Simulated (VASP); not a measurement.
# Be3Mo (Fm-3m) in VASP: a series of runs

Runs on Be3Mo. Level: PBE. Tasks: single point, relaxation of cell and atoms.

All numbers are computed with VASP 6.6.1; they aren't measurements. Logs are shortened: lines on timing, memory, paths and dates and some standing lists are left out, and cuts for length are marked.

## 1. The cell of the first run

It takes space group Fm-3m (No. 225, cubic). The conventional cell has a = 5.459 Å, b = 5.459 Å, c = 5.459 Å, α = 90.00°, β = 90.00°, γ = 90.00°. Within 3.1 Å of Be (site symmetry m-3m) lie 8 Be at 2.36 Å and 6 Mo at 2.73 Å. Be (site symmetry -43m) has 10 Be at 2.36 to 2.73 Å and 4 Mo at 2.36 Å within 3.1 Å. Mo (site symmetry m-3m) has 14 Be at 2.36 to 2.73 Å within 3.1 Å.

## 2. Single point, PBE

File INCAR:

```
SYSTEM = Be3Mo
PREC = Accurate
ENCUT = 600
EDIFF = 1E-6
ISMEAR = 0
SIGMA = 0.1
LREAL = .False.
LASPH = .True.
NELM = 120
ALGO = Normal
ISIF = 2
LWAVE = .False.
LCHARG = .False.
GGA = PE
NBANDS = 18
GGA_COMPAT = .False.
```

File KPOINTS:

```
Automatic mesh
0
Gamma
  6 6 6
  0 0 0
```

File POSCAR:

```
Be3Mo
1.0
    0.0000000000      2.7293074365      2.7293074365
    2.7293074365      0.0000000000      2.7293074365
    2.7293074365      2.7293074365      0.0000000000
Be Mo
3 1
Direct
    0.5000000000      0.5000000000      0.5000000000
    0.2500000000      0.2500000000      0.2500000000
    0.7500000000      0.7500000000      0.7500000000
    0.0000000000      0.0000000000      0.0000000000
```

Potentials or basis: VASP PAW PBE potentials, release 64 (Be, Mo_sv).

Run with:

```sh
$ cat potpaw_PBE.64/Be/POTCAR potpaw_PBE.64/Mo_sv/POTCAR > POTCAR
$ mpirun -np 1 vasp_std > vasp.out
```

OUTCAR:

```text
SYSTEM = Be3Mo
   PREC = Accurate
   ENCUT = 600
   EDIFF = 1E-6
   ISMEAR = 0
   LREAL = .False.
   LASPH = .True.
   NELM = 120
   ISIF = 2
   GGA = PE

 ion  position               nearest neighbor table
   1  0.500  0.500  0.500-   2 2.36   2 2.36   2 2.36   2 2.36   3 2.36   3 2.36   3 2.36   3 2.36
                             4 2.73   4 2.73   4 2.73   4 2.73   4 2.73   4 2.73
   2  0.250  0.250  0.250-   4 2.36   4 2.36   4 2.36   1 2.36   4 2.36   1 2.36   1 2.36   1 2.36

   3  0.750  0.750  0.750-   1 2.36   1 2.36   1 2.36   1 2.36   4 2.36   4 2.36   4 2.36   4 2.36

   4  0.000  0.000  0.000-   3 2.36   3 2.36   3 2.36   2 2.36   3 2.36   2 2.36   2 2.36   2 2.36
                             1 2.73   1 2.73   1 2.73   1 2.73   1 2.73   1 2.73

  LATTYP: Found a face centered cubic cell.
 ALAT       =     5.4586148730

  Lattice vectors:

 A1 = (   0.0000000000,   2.7293074365,   2.7293074365)
 A2 = (   2.7293074365,   0.0000000000,   2.7293074365)
 A3 = (   2.7293074365,   2.7293074365,   0.0000000000)

Analysis of symmetry for initial positions (statically):
=====================================================================
 Subroutine PRICEL returns:
 Original cell was already a primitive cell.

 Routine SETGRP: Setting up the symmetry group for a
 face centered cubic supercell.

 Subroutine GETGRP returns: Found 48 space group operations
 (whereof 48 operations were pure point group operations)
 out of a pool of 48 trial point group operations.

The static configuration has the point symmetry O_h .

Analysis of symmetry for dynamics (positions and initial velocities):
=====================================================================
 Subroutine PRICEL returns:
 Original cell was already a primitive cell.

 Routine SETGRP: Setting up the symmetry group for a
 face centered cubic supercell.

 Subroutine GETGRP returns: Found 48 space group operations
 (whereof 48 operations were pure point group operations)
 out of a pool of 48 trial point group operations.

The dynamic configuration has the point symmetry O_h .

 Subroutine INISYM returns: Found 48 space group operations
 (whereof 48 operations are pure point group operations),
 and found     1 'primitive' translations

----------------------------------------------------------------------------------------

                                     Primitive cell

  volume of cell :      40.6619

  direct lattice vectors                    reciprocal lattice vectors
     0.000000000  2.729307437  2.729307437    -0.183196658  0.183196658  0.183196658
     2.729307437  0.000000000  2.729307437     0.183196658 -0.183196658  0.183196658
     2.729307437  2.729307437  0.000000000     0.183196658  0.183196658 -0.183196658

  length of vectors
     3.859823593  3.859823593  3.859823593     0.317305919  0.317305919  0.317305919

  position of ions in fractional coordinates (direct lattice)
     0.500000000  0.500000000  0.500000000
     0.250000000  0.250000000  0.250000000
     0.750000000  0.750000000  0.750000000
     0.000000000  0.000000000  0.000000000

  ion indices of the primitive-cell ions
   primitive index   ion index
                 1           1
                 2           2
                 3           3
                 4           4

----------------------------------------------------------------------------------------

 KPOINTS: Automatic mesh

Automatic generation of k-mesh.
 Grid dimensions read from file:
 generate k-points for:    6    6    6

 Generating k-lattice:

  Cartesian coordinates                     Fractional coordinates (reciprocal lattice)
    -0.030532776  0.030532776  0.030532776     0.166666667  0.000000000  0.000000000
     0.030532776 -0.030532776  0.030532776     0.000000000  0.166666667  0.000000000
     0.030532776  0.030532776 -0.030532776     0.000000000  0.000000000  0.166666667

  Length of vectors
     0.052884320  0.052884320  0.052884320

  Shift w.r.t. Gamma in fractional coordinates (k-lattice)
     0.000000000  0.000000000  0.000000000

 Subroutine IBZKPT returns following result:
 ===========================================

 Found     16 irreducible k-points:

 Following reciprocal coordinates:
            Coordinates               Weight
  0.000000  0.000000  0.000000      1.000000
  0.166667  0.000000  0.000000      8.000000
  0.333333  0.000000  0.000000      8.000000
  0.500000  0.000000  0.000000      4.000000
  0.166667  0.166667  0.000000      6.000000
  0.333333  0.166667  0.000000     24.000000
[... 8 lines left out ...]
 -0.333333  0.333333  0.166667     24.000000
 -0.333333  0.500000  0.166667     12.000000
   k-points           NKPTS =     16   k-points in BZ     NKDIM =     16   number of bands    NBANDS=     18
   number of dos      NEDOS =    301   number of ions     NIONS =      4
   total plane-waves  NPLWV =  32768
   dimension x,y,z NGX =    32 NGY =   32 NGZ =   32
   dimension x,y,z NGXF=    64 NGYF=   64 NGZF=   64
   ions per type =               3   1
   NGX,Y,Z   is equivalent  to a cutoff of  13.78, 13.78, 13.78 a.u.
   NGXF,Y,Z  is equivalent  to a cutoff of  27.57, 27.57, 27.57 a.u.
 SYSTEM =  Be3Mo
   PREC   = accura    normal or accurate (medium, high low for compatibility)
   ISTART =      0    job   : 0-new  1-cont  2-samecut
   ICHARG =      2    charge: 1-file 2-atom 10-const
   ISPIN  =      1    spin polarized calculation?
   LNONCOLLINEAR =      F non collinear calculations
   LSORBIT =      F    spin-orbit coupling
   LASPH  =      T    aspherical Exc in radial PAW
   ENCUT  =  600.0 eV  44.10 Ry    6.64 a.u.   7.71  7.71  7.71*2*pi/ulx,y,z
   NELM   =    120;   NELMIN=  2; NELMDL= -5     # of ELM steps
   EDIFF  = 0.1E-05   stopping-criterion for ELM
   LREAL  =      F    real-space projection
   EDIFFG = 0.1E-04   stopping-criterion for IOM
   NSW    =      0    number of steps for IOM
   IBRION =     -1    ionic relax: 0-MD 1-quasi-New 2-CG
   NFREE  =      0    steps in history (QN), initial steepest desc. (CG)
   ISIF   =      2    stress and relaxation
   ISYM   =      2    0-nonsym 1-usesym 2-fastsym
   POTIM  = 0.5000    time-step for ionic-motion
   TEBEG  =    0.0;   TEEND  =   0.0 temperature during run
   PSTRESS=    0.0 pullay stress
   NELECT =      20.0000    total number of electrons
   NUPDOWN=      -1.0000    fix difference up-down
   EMIN   =  10.00;   EMAX   =-10.00  energy-range for DOS
   EFERMI =   0.00;   METHOD = LEGACY
   ISMEAR =     0;   SIGMA  =   0.10  broadening in eV -4-tet -1-fermi 0-gaus
   EFERMI_NEDOS =   21; number of points for ismear=-14 and -15
   IALGO  =     38    algorithm
   IMIX   =      4    mixing-type and parameters
     AMIX     =   0.40;   BMIX     =  1.00
     AMIX_MAG =   1.60;   BMIX_MAG =  1.00
  volume/ion in A,a.u.               =      10.17        68.60
  Fermi-wavevector in a.u.,A,eV,Ry     =   1.292277  2.442050 22.721465  1.669981
  Thomas-Fermi vector in A             =   2.423995
   LORBIT       =      0    0 simple, 1 ext, 2 COOP (PROOUT), +10 PAW based schemes
   GGA     = PE    functional components
   LHFCALC =     F    Hartree Fock is set to
   AEXX    =    0.0000 exact exchange contribution
   IVDW    =     0    specifies the selected vdW correction
   LEPSILON=     F    determine dielectric tensor
   LRPA    =     F    only Hartree local field effects (RPA)
 non-spin polarized calculation
 Gauss-broadening in eV      SIGMA  =   0.10
  energy-cutoff  :      600.00
  volume of cell :       40.66
 maximum number of plane-waves:      1380
   NGX = 15   NGY = 15   NGZ = 15

 number of electron      20.0000000 magnetization

 Free energy of the ion-electron system (eV)
  ---------------------------------------------------
  ext. energy  EPLUGINS =         0.00000000
  ---------------------------------------------------
  free energy    TOTEN  =       -21.38980657 eV

  energy without entropy =      -21.36416436  energy(sigma->0) =      -21.37698547

 E-fermi :   8.5738     XC(G=0): -11.5319

 val. band max:        8.5229918722   @ k =   0.5000   0.3333   0.0000
 cond. band min:       8.6552098075   @ k =   0.5000   0.3333   0.0000
 fundamental gap:      0.1322179354
 Fermi energy:         8.5737649257

 k-point     1 :       0.0000    0.0000    0.0000
  band No.  band energies     occupation
      1     -51.7565      2.00000
      2     -25.9279      2.00000
      3     -25.9279      2.00000
      4     -25.9279      2.00000
      5      -0.8771      2.00000
      6       5.1578      2.00000
[... 10 lines left out ...]
     17      16.6129      0.00000
     18      17.3396      0.00000

 k-point     2 :       0.1667    0.0000    0.0000
  band No.  band energies     occupation
      1     -51.7555      2.00000
      2     -25.9456      2.00000
      3     -25.9308      2.00000
      4     -25.9308      2.00000
      5      -0.4780      2.00000
      6       4.7267      2.00000
[... 10 lines left out ...]
     17      15.0527      0.00000
     18      18.4524      0.00000

 k-point     3 :       0.3333    0.0000    0.0000
  band No.  band energies     occupation
      1     -51.7537      2.00000
      2     -25.9810      2.00000
      3     -25.9367      2.00000
      4     -25.9367      2.00000
      5       0.6177      2.00000
      6       3.7195      2.00000
[... 10 lines left out ...]
     17      16.8631      0.00000
     18      19.5057      0.00000

 k-point     4 :       0.5000    0.0000    0.0000
  band No.  band energies     occupation
      1     -51.7527      2.00000
      2     -25.9986      2.00000
      3     -25.9396      2.00000
      4     -25.9396      2.00000
      5       1.7699      2.00000
      6       2.6655      2.00000
[... 207 lines left out ...]
      4     -25.9464      2.00000
      5       1.5051      2.00000
      6       4.0612      2.00000
[... 10 lines left out ...]
     17      16.9959      0.00000
     18      18.2316      0.00000

 k-point    15 :      -0.3333    0.3333    0.1667
  band No.  band energies     occupation
      1     -51.7518      2.00000
      2     -25.9841      2.00000
      3     -25.9667      2.00000
      4     -25.9511      2.00000
      5       2.8114      2.00000
      6       2.9336      2.00000
[... 10 lines left out ...]
     17      17.7458      0.00000
     18      18.3147      0.00000

 k-point    16 :      -0.3333    0.5000    0.1667
  band No.  band energies     occupation
      1     -51.7515      2.00000
      2     -25.9843      2.00000
      3     -25.9671      2.00000
      4     -25.9585      2.00000
      5       2.5819      2.00000
      6       3.9293      2.00000
[... 10 lines left out ...]
     17      17.3913      0.00000
     18      18.2312      0.00000

------------------------ aborting loop because EDIFF is reached ----------------------------------------

  FORCE on cell =-STRESS in cart. coord.  units (eV):
  Direction    XX          YY          ZZ          XY          YZ          ZX
  --------------------------------------------------------------------------------------
  -------------------------------------------------------------------------------------
  Total        0.0233883      0.0233883      0.0233883      0.0000000      0.0000000     -0.0000000
  in kB        0.9215548      0.9215548      0.9215548      0.0000000      0.0000000     -0.0000000
  external PRESSURE =       0.9215548 kB  Pullay stress =       0.0000000 kB

 VOLUME and BASIS-vectors are now :
 -----------------------------------------------------------------------------
  energy-cutoff  :      600.00
  volume of cell :       40.66
      direct lattice vectors                 reciprocal lattice vectors
     0.000000000  2.729307437  2.729307437    -0.183196658  0.183196658  0.183196658
     2.729307437  0.000000000  2.729307437     0.183196658 -0.183196658  0.183196658
     2.729307437  2.729307437  0.000000000     0.183196658  0.183196658 -0.183196658

 POSITION                                       TOTAL-FORCE (eV/Angst)
 -----------------------------------------------------------------------------------
      2.72931      2.72931      2.72931        -0.000000      0.000000     -0.000000
      1.36465      1.36465      1.36465         0.000000      0.000000      0.000000
      4.09396      4.09396      4.09396        -0.000000     -0.000000     -0.000000
      0.00000      0.00000      0.00000        -0.000000      0.000000     -0.000000
 -----------------------------------------------------------------------------------
    total drift:                                0.000000     -0.000000     -0.000000

  FREE ENERGIE OF THE ION-ELECTRON SYSTEM (eV)
  ---------------------------------------------------
  free  energy   TOTEN  =       -21.3898065745 eV

  energy  without entropy=      -21.3641643648  energy(sigma->0) =      -21.37698547
```

Wall time 10 s (1 thread of Intel Xeon 8481C, shared host); peak memory 0.17 GiB.

Results:

| Item | Value |
| --- | --- |
| Free energy | -21.3898 eV |
| Pressure | 0.1 GPa |
| Band gap on the k mesh | zero (bands 10 and 11 overlap by 0.21 eV) |

(Part 1 of 2 ends here.)

The gap in the log of VASP goes by the Fermi energy; the results here count the filled bands.